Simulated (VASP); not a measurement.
Write the native input for VASP 6.6.1 that does the following.

```yaml
Task: single point
Functional: PBEsol
Potentials_or_basis: VASP PAW PBE potentials, release 64 (Ni_sv_GW, O)
Cutoff: 700 eV
k_mesh: 8 × 8 × 14
Occupations: gaussian, width 0.15 eV
Spin: no spin polarisation
Dipole_correction: no
Further_INCAR_settings: ALGO = Normal; EDIFF = 1e-06; NBANDS = 48
```

The structure of Ni3O4 lies in POSCAR:

```
Ni3O4
1.0
    2.8365053875     -3.8061089693      0.0000000000
    2.8365053875      3.8061089693      0.0000000000
    0.0000000000      0.0000000000      2.8899735647
Ni O
3 4
Direct
    0.5000000000      0.0000000000      0.5000000000
    0.0000000000      0.5000000000      0.5000000000
    0.0000000000      0.0000000000      0.0000000000
    0.7878888826      0.7878888826      0.5000000000
    0.2121111174      0.2121111174      0.5000000000
    0.2371644473      0.7628355527      0.0000000000
    0.7628355527      0.2371644473      0.0000000000
```

This cell differs from its parent crystal: strain -0.030 along x and y, +0.015 along z.

These files were run (other wordings do the same):

INCAR

```
  PREC = Accurate
  ENCUT = 700
  EDIFF = 1E-6
  ISMEAR = 0
  SIGMA = 0.15
  LREAL = F
  LASPH = T
  NELM = 120
  ALGO = Normal
  ISIF = 2
  LWAVE = F
  LCHARG = T
  GGA = PS
  LELF = T
  LVHAR = T
  NBANDS = 48
  GGA_COMPAT = F
```

KPOINTS

```
regular mesh
0
Gamma
  8 8 14
```

Potentials or basis: VASP PAW PBE potentials, release 64 (Ni_sv_GW, O).

Launch:

```bash
$ cat potpaw_PBE.64/Ni_sv_GW/POTCAR potpaw_PBE.64/O/POTCAR > POTCAR
$ mpirun -np 1 vasp_std > vasp.out
```

It gave:

The pressure is 10.9 GPa and the largest force is 0.784 eV/Å. The band gap on the k mesh is zero (bands 39 and 40 overlap by 0.37 eV).

Caveat: the cell differs from its parent crystal (strain -0.030 along x and y, +0.015 along z); the stress differs along the axes, from 6 to 16 GPa; the PAW data sets were made with another functional, which shifts forces and pressure a little; the run has no spin polarisation; semilocal functionals often make such compounds metallic where correlation or magnetic order opens a gap, which also shifts bond lengths.

It took 31 min on 1 thread of Intel(R) Xeon(R) Platinum 8488C (Sapphire Rapids), with other jobs on the host, peak memory 0.72 GiB.
